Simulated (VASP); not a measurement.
# PbSe (Fm-3m) in VASP: further runs

Runs on PbSe. Level: PBE. Tasks: single point, relaxation of cell and atoms.

All numbers are computed with VASP 6.6.1; they aren't measurements. Logs are shortened: lines on timing, memory, paths and dates and some standing lists are left out, and cuts for length are marked.

### Step 1. The cell of the first run

Symmetry: Fm-3m, No. 225, cubic system. The conventional cell has a = 5.713 Å, b = 5.713 Å, c = 5.713 Å, α = 90.00°, β = 90.00°, γ = 90.00°. Within 3.8 Å of Pb (site symmetry m-3m) lie 6 Se at 2.86 Å. Se (site symmetry m-3m) has 6 Pb at 2.86 Å within 3.8 Å.

### Step 2. Single point, PBE

The input, INCAR:

```
SYSTEM = PbSe
PREC     = Accurate       ! precision mode
ENCUT    = 500            ! plane-wave cutoff, eV
EDIFF    = 1E-6           ! SCF threshold, eV
ISMEAR   = 0              ! smearing method
SIGMA    = 0.01           ! smearing width, eV
LREAL    = .False.        ! projectors in reciprocal space
LASPH    = .True.         ! aspherical terms in the spheres
NELM     = 120            ! most SCF steps
ALGO     = Normal         ! electronic algorithm
ISIF     = 2              ! what is computed and relaxed
LWAVE    = .False.        ! write WAVECAR
LCHARG   = .False.        ! write CHGCAR
GGA      = PE             ! functional
NBANDS   = 17             ! bands
GGA_COMPAT= .False.
```

The input, KPOINTS:

```
regular mesh
0
Gamma
  6 6 6
  0 0 0
```

The input, POSCAR:

```
PbSe
1.0
    0.0000000000      2.8564760049      2.8564760049
    2.8564760049      0.0000000000      2.8564760049
    2.8564760049      2.8564760049      0.0000000000
Pb Se
1 1
Direct
    0.0000000000      0.0000000000      0.0000000000
    0.5000000000      0.5000000000      0.5000000000
```

Potentials or basis: VASP PAW PBE potentials, release 64 (Pb_d, Se).

Launch:

```console
> cat potpaw_PBE.64/Pb_d/POTCAR potpaw_PBE.64/Se/POTCAR > POTCAR
> mpirun -np 1 vasp_std > vasp.out
```

OUTCAR:

```text
SYSTEM = PbSe
   PREC = Accurate
   ENCUT = 500
   EDIFF = 1E-6
   ISMEAR = 0
   LREAL = .False.
   LASPH = .True.
   NELM = 120
   ISIF = 2
   GGA = PE

 ion  position               nearest neighbor table
   1  0.000  0.000  0.000-   2 2.86   2 2.86   2 2.86   2 2.86   2 2.86   2 2.86
   2  0.500  0.500  0.500-   1 2.86   1 2.86   1 2.86   1 2.86   1 2.86   1 2.86

  LATTYP: Found a face centered cubic cell.
 ALAT       =     5.7129520098

  Lattice vectors:

 A1 = (   0.0000000000,   2.8564760049,   2.8564760049)
 A2 = (   2.8564760049,   0.0000000000,   2.8564760049)
 A3 = (   2.8564760049,   2.8564760049,   0.0000000000)

Analysis of symmetry for initial positions (statically):
=====================================================================
 Subroutine PRICEL returns:
 Original cell was already a primitive cell.

 Routine SETGRP: Setting up the symmetry group for a
 face centered cubic supercell.

 Subroutine GETGRP returns: Found 48 space group operations
 (whereof 48 operations were pure point group operations)
 out of a pool of 48 trial point group operations.

The static configuration has the point symmetry O_h .

Analysis of symmetry for dynamics (positions and initial velocities):
=====================================================================
 Subroutine PRICEL returns:
 Original cell was already a primitive cell.

 Routine SETGRP: Setting up the symmetry group for a
 face centered cubic supercell.

 Subroutine GETGRP returns: Found 48 space group operations
 (whereof 48 operations were pure point group operations)
 out of a pool of 48 trial point group operations.

The dynamic configuration has the point symmetry O_h .

 Subroutine INISYM returns: Found 48 space group operations
 (whereof 48 operations are pure point group operations),
 and found     1 'primitive' translations

----------------------------------------------------------------------------------------

                                     Primitive cell

  volume of cell :      46.6146

  direct lattice vectors                    reciprocal lattice vectors
     0.000000000  2.856476005  2.856476005    -0.175040854  0.175040854  0.175040854
     2.856476005  0.000000000  2.856476005     0.175040854 -0.175040854  0.175040854
     2.856476005  2.856476005  0.000000000     0.175040854  0.175040854 -0.175040854

  length of vectors
     4.039667107  4.039667107  4.039667107     0.303179653  0.303179653  0.303179653

  position of ions in fractional coordinates (direct lattice)
     0.000000000  0.000000000  0.000000000
     0.500000000  0.500000000  0.500000000

  ion indices of the primitive-cell ions
   primitive index   ion index
                 1           1
                 2           2

----------------------------------------------------------------------------------------

 KPOINTS: regular mesh

Automatic generation of k-mesh.
 Grid dimensions read from file:
 generate k-points for:    6    6    6

 Generating k-lattice:

  Cartesian coordinates                     Fractional coordinates (reciprocal lattice)
    -0.029173476  0.029173476  0.029173476     0.166666667  0.000000000  0.000000000
     0.029173476 -0.029173476  0.029173476     0.000000000  0.166666667  0.000000000
     0.029173476  0.029173476 -0.029173476     0.000000000  0.000000000  0.166666667

  Length of vectors
     0.050529942  0.050529942  0.050529942

  Shift w.r.t. Gamma in fractional coordinates (k-lattice)
     0.000000000  0.000000000  0.000000000

 Subroutine IBZKPT returns following result:
 ===========================================

 Found     16 irreducible k-points:

 Following reciprocal coordinates:
            Coordinates               Weight
  0.000000  0.000000  0.000000      1.000000
  0.166667  0.000000  0.000000      8.000000
  0.333333  0.000000  0.000000      8.000000
  0.500000  0.000000  0.000000      4.000000
  0.166667  0.166667  0.000000      6.000000
  0.333333  0.166667  0.000000     24.000000
[... 8 lines left out ...]
 -0.333333  0.333333  0.166667     24.000000
 -0.333333  0.500000  0.166667     12.000000
   k-points           NKPTS =     16   k-points in BZ     NKDIM =     16   number of bands    NBANDS=     17
   number of dos      NEDOS =    301   number of ions     NIONS =      2
   total plane-waves  NPLWV =  27000
   dimension x,y,z NGX =    30 NGY =   30 NGZ =   30
   dimension x,y,z NGXF=    60 NGYF=   60 NGZF=   60
   ions per type =               1   1
   NGX,Y,Z   is equivalent  to a cutoff of  12.35, 12.35, 12.35 a.u.
   NGXF,Y,Z  is equivalent  to a cutoff of  24.69, 24.69, 24.69 a.u.
 SYSTEM =  PbSe
   PREC   = accura    normal or accurate (medium, high low for compatibility)
   ISTART =      0    job   : 0-new  1-cont  2-samecut
   ICHARG =      2    charge: 1-file 2-atom 10-const
   ISPIN  =      1    spin polarized calculation?
   LNONCOLLINEAR =      F non collinear calculations
   LSORBIT =      F    spin-orbit coupling
   LASPH  =      T    aspherical Exc in radial PAW
   ENCUT  =  500.0 eV  36.75 Ry    6.06 a.u.   7.37  7.37  7.37*2*pi/ulx,y,z
   NELM   =    120;   NELMIN=  2; NELMDL= -5     # of ELM steps
   EDIFF  = 0.1E-05   stopping-criterion for ELM
   LREAL  =      F    real-space projection
   EDIFFG = 0.1E-04   stopping-criterion for IOM
   NSW    =      0    number of steps for IOM
   IBRION =     -1    ionic relax: 0-MD 1-quasi-New 2-CG
   NFREE  =      0    steps in history (QN), initial steepest desc. (CG)
   ISIF   =      2    stress and relaxation
   ISYM   =      2    0-nonsym 1-usesym 2-fastsym
   POTIM  = 0.5000    time-step for ionic-motion
   TEBEG  =    0.0;   TEEND  =   0.0 temperature during run
   PSTRESS=    0.0 pullay stress
   NELECT =      20.0000    total number of electrons
   NUPDOWN=      -1.0000    fix difference up-down
   EMIN   =  10.00;   EMAX   =-10.00  energy-range for DOS
   EFERMI =   0.00;   METHOD = LEGACY
   ISMEAR =     0;   SIGMA  =   0.01  broadening in eV -4-tet -1-fermi 0-gaus
   EFERMI_NEDOS =   21; number of points for ismear=-14 and -15
   IALGO  =     38    algorithm
   IMIX   =      4    mixing-type and parameters
     AMIX     =   0.40;   BMIX     =  1.00
     AMIX_MAG =   1.60;   BMIX_MAG =  1.00
  volume/ion in A,a.u.               =      23.31       157.29
  Fermi-wavevector in a.u.,A,eV,Ry     =   1.234746  2.333331 20.743407  1.524597
  Thomas-Fermi vector in A             =   2.369423
   LORBIT       =      0    0 simple, 1 ext, 2 COOP (PROOUT), +10 PAW based schemes
   GGA     = PE    functional components
   LHFCALC =     F    Hartree Fock is set to
   AEXX    =    0.0000 exact exchange contribution
   IVDW    =     0    specifies the selected vdW correction
   LEPSILON=     F    determine dielectric tensor
   LRPA    =     F    only Hartree local field effects (RPA)
 non-spin polarized calculation
 Gauss-broadening in eV      SIGMA  =   0.01
  energy-cutoff  :      500.00
  volume of cell :       46.61
 maximum number of plane-waves:      1243
 NGX is ok and might be reduce to    30

 number of electron      20.0000004 magnetization

 Free energy of the ion-electron system (eV)
  ---------------------------------------------------
  ext. energy  EPLUGINS =         0.00000000
  ---------------------------------------------------
  free energy    TOTEN  =        -7.52974164 eV

  energy without entropy =       -7.52974164  energy(sigma->0) =       -7.52974164

 E-fermi :   7.6933     XC(G=0): -10.5347

 val. band max:        7.6091274590   @ k =   0.5000   0.0000   0.0000
 cond. band min:       8.2245415448   @ k =   0.5000   0.0000   0.0000
 fundamental gap:      0.6154140857
 Fermi energy:         7.6932832268

 k-point     1 :       0.0000    0.0000    0.0000
  band No.  band energies     occupation
      1      -9.4445      2.00000
      2      -9.4445      2.00000
      3      -9.4336      2.00000
      4      -9.4336      2.00000
      5      -9.4336      2.00000
      6      -7.7109      2.00000
[... 9 lines left out ...]
     16      13.9177      0.00000
     17      15.2760      0.00000

 k-point     2 :       0.1667    0.0000    0.0000
  band No.  band energies     occupation
      1      -9.4590      2.00000
      2      -9.4590      2.00000
      3      -9.4335      2.00000
      4      -9.4168      2.00000
      5      -9.4168      2.00000
      6      -7.4189      2.00000
[... 9 lines left out ...]
     16      14.6201      0.00000
     17      17.7153      0.00000

 k-point     3 :       0.3333    0.0000    0.0000
  band No.  band energies     occupation
      1      -9.4905      2.00000
      2      -9.4905      2.00000
      3      -9.4359      2.00000
      4      -9.3804      2.00000
      5      -9.3804      2.00000
      6      -6.6531      2.00000
[... 9 lines left out ...]
     16      16.2184      0.00000
     17      20.8700      0.00000

 k-point     4 :       0.5000    0.0000    0.0000
  band No.  band energies     occupation
      1      -9.5062      2.00000
      2      -9.5062      2.00000
      3      -9.4378      2.00000
      4      -9.3620      2.00000
      5      -9.3620      2.00000
      6      -6.0773      2.00000
[... 9 lines left out ...]
     16      17.8577      0.00000
     17      18.6211      0.00000

 k-point     5 :       0.1667    0.1667    0.0000
  band No.  band energies     occupation
      1      -9.5036      2.00000
      2      -9.4446      2.00000
      3      -9.4341      2.00000
      4      -9.4104      2.00000
      5      -9.4104      2.00000
      6      -7.2962      2.00000
[... 9 lines left out ...]
     16      16.0723      0.00000
     17      17.3270      0.00000

 k-point     6 :       0.3333    0.1667    0.0000
  band No.  band energies     occupation
      1      -9.5664      2.00000
      2      -9.4495      2.00000
      3      -9.4442      2.00000
      4      -9.3911      2.00000
      5      -9.3751      2.00000
      6      -6.6377      2.00000
[... 9 lines left out ...]
     16      17.3266      0.00000
     17      19.6677      0.00000

 k-point     7 :       0.5000    0.1667    0.0000
  band No.  band energies     occupation
      1      -9.5838      2.00000
      2      -9.4788      2.00000
      3      -9.4296      2.00000
      4      -9.3822      2.00000
      5      -9.3573      2.00000
      6      -5.8888      2.00000
[... 9 lines left out ...]
     16      18.1400      0.00000
     17      18.8899      0.00000

 k-point     8 :      -0.3333    0.1667    0.0000
  band No.  band energies     occupation
      1      -9.5464      2.00000
      2      -9.4917      2.00000
      3      -9.4232      2.00000
      4      -9.3833      2.00000
      5      -9.3759      2.00000
      6      -6.1131      2.00000
[... 9 lines left out ...]
     16      17.8602      0.00000
     17      19.4552      0.00000
[... 43 lines left out ...]
      1      -9.7413      2.00000
      2      -9.4588      2.00000
      3      -9.4260      2.00000
      4      -9.3550      2.00000
      5      -9.3444      2.00000
      6      -5.4760      2.00000
[... 9 lines left out ...]
     16      19.3977      0.00000
     17      20.2493      0.00000

 k-point    12 :      -0.3333    0.3333    0.0000
  band No.  band energies     occupation
      1      -9.6683      2.00000
      2      -9.4605      2.00000
      3      -9.4235      2.00000
      4      -9.3825      2.00000
      5      -9.3571      2.00000
      6      -5.4556      2.00000
[... 9 lines left out ...]
     16      18.1536      0.00000
     17      20.0224      0.00000

 k-point    13 :       0.5000    0.5000    0.0000
  band No.  band energies     occupation
      1      -9.8152      2.00000
      2      -9.4776      2.00000
      3      -9.4027      2.00000
      4      -9.3341      2.00000
      5      -9.3341      2.00000
      6      -5.2381      2.00000
[... 9 lines left out ...]
     16      20.6867      0.00000
     17      20.6868      0.00000

 k-point    14 :       0.5000    0.3333    0.1667
  band No.  band energies     occupation
      1      -9.6407      2.00000
      2      -9.4554      2.00000
      3      -9.4380      2.00000
      4      -9.3767      2.00000
      5      -9.3617      2.00000
      6      -5.9212      2.00000
[... 9 lines left out ...]
     16      18.3182      0.00000
     17      18.9565      0.00000

 k-point    15 :      -0.3333    0.3333    0.1667
  band No.  band energies     occupation
      1      -9.6668      2.00000
      2      -9.4656      2.00000
      3      -9.4113      2.00000
      4      -9.4013      2.00000
      5      -9.3470      2.00000
      6      -5.4541      2.00000
[... 9 lines left out ...]
     16      19.4081      0.00000
     17      19.6649      0.00000

 k-point    16 :      -0.3333    0.5000    0.1667
  band No.  band energies     occupation
      1      -9.7455      2.00000
      2      -9.4446      2.00000
      3      -9.4370      2.00000
      4      -9.3729      2.00000
      5      -9.3341      2.00000
      6      -5.2286      2.00000
[... 9 lines left out ...]
     16      20.4484      0.00000
     17      20.6593      0.00000

------------------------ aborting loop because EDIFF is reached ----------------------------------------

  FORCE on cell =-STRESS in cart. coord.  units (eV):
  Direction    XX          YY          ZZ          XY          YZ          ZX
  --------------------------------------------------------------------------------------
  -------------------------------------------------------------------------------------
  Total        5.8226052      5.8226052      5.8226052      0.0000000      0.0000000     -0.0000000
  in kB      200.1272332    200.1272332    200.1272332      0.0000000      0.0000000     -0.0000000
  external PRESSURE =     200.1272332 kB  Pullay stress =       0.0000000 kB

 VOLUME and BASIS-vectors are now :
 -----------------------------------------------------------------------------
  energy-cutoff  :      500.00
  volume of cell :       46.61
      direct lattice vectors                 reciprocal lattice vectors
     0.000000000  2.856476005  2.856476005    -0.175040854  0.175040854  0.175040854
     2.856476005  0.000000000  2.856476005     0.175040854 -0.175040854  0.175040854
     2.856476005  2.856476005  0.000000000     0.175040854  0.175040854 -0.175040854

 POSITION                                       TOTAL-FORCE (eV/Angst)
 -----------------------------------------------------------------------------------
      0.00000      0.00000      0.00000        -0.000000      0.000000     -0.000000
      2.85648      2.85648      2.85648         0.000000     -0.000000      0.000000
 -----------------------------------------------------------------------------------
    total drift:                               -0.000000      0.000000      0.000000

  FREE ENERGIE OF THE ION-ELECTRON SYSTEM (eV)
  ---------------------------------------------------
  free  energy   TOTEN  =        -7.5297416448 eV

  energy  without entropy=       -7.5297416448  energy(sigma->0) =       -7.52974164
```

Wall time 15 s (1 thread of Intel Xeon (Emerald Rapids), shared host); peak memory 0.17 GiB.

Results:

```
Free energy            : -7.5297 eV
Pressure               : 20.0 GPa
Band gap on the k mesh : 0.62 eV
```

Caveat: the cell stands under pressure; spin-orbit coupling is left out, which moves the levels of the heavy elements.

### Step 3. Single point, PBE

This run uses another cell than the first one, of 27.50 Å³/atom.

The input, INCAR:

```
PREC = Accurate
ENCUT = 500
EDIFF = 1E-6
ISMEAR = 0
SIGMA = 0.01
LREAL = False
LASPH = True
NELM = 120
ALGO = Normal
ISIF = 2
LWAVE = False
LCHARG = False
GGA = PE
NBANDS = 17
GGA_COMPAT = False
```

The input, KPOINTS:

```
regular mesh
0
Gamma
  6 6 6
```

The input, POSCAR:

```
PbSe
1.0
    0.0000000000      3.0182710394      3.0182710394
    3.0182710394      0.0000000000      3.0182710394
    3.0182710394      3.0182710394      0.0000000000
Pb Se
1 1
Direct
    0.0000000000      0.0000000000      0.0000000000
    0.5000000000      0.5000000000      0.5000000000
```

Potentials or basis: VASP PAW PBE potentials, release 64 (Pb_d, Se).

Launch:

```console
> cat potpaw_PBE.64/Pb_d/POTCAR potpaw_PBE.64/Se/POTCAR > POTCAR
> mpirun -np 1 vasp_std > vasp.out
```

Wall time 19 s (1 thread of Intel Xeon (Emerald Rapids), shared host); peak memory 0.17 GiB.

It converged, with:

```
Free energy            : -8.1274 eV
Pressure               : 5.0 GPa
Band gap on the k mesh : 0.14 eV
```

Levels at points of the mesh, in eV from the valence-band top:
| k point | band 6 | band 7 | band 8 | band 9 | band 10 | band 11 | band 12 | band 13 | band 14 | band 15 |
| --- | --- | --- | --- | --- | --- | --- | --- | --- | --- | --- |
| (0.00, 0.00, 0.00) | -14.00 | -6.28 | -2.12 | -2.12 | -2.12 | 4.76 | 4.76 | 4.76 | 6.38 | 6.38 |
| (0.50, 0.00, 0.00) | -12.84 | -9.09 | -1.68 | -1.68 | 0.00 | 0.14 | 1.56 | 1.56 | 8.56 | 10.08 |
| (0.50, 0.50, 0.00) | -12.40 | -7.50 | -5.39 | -3.55 | -3.55 | 3.47 | 5.73 | 5.73 | 6.19 | 11.35 |

Caveat: the cell stands under pressure; spin-orbit coupling is left out, which moves the levels of the heavy elements. A k mesh can miss the band edges.

(Continued in part 2 of 2.)
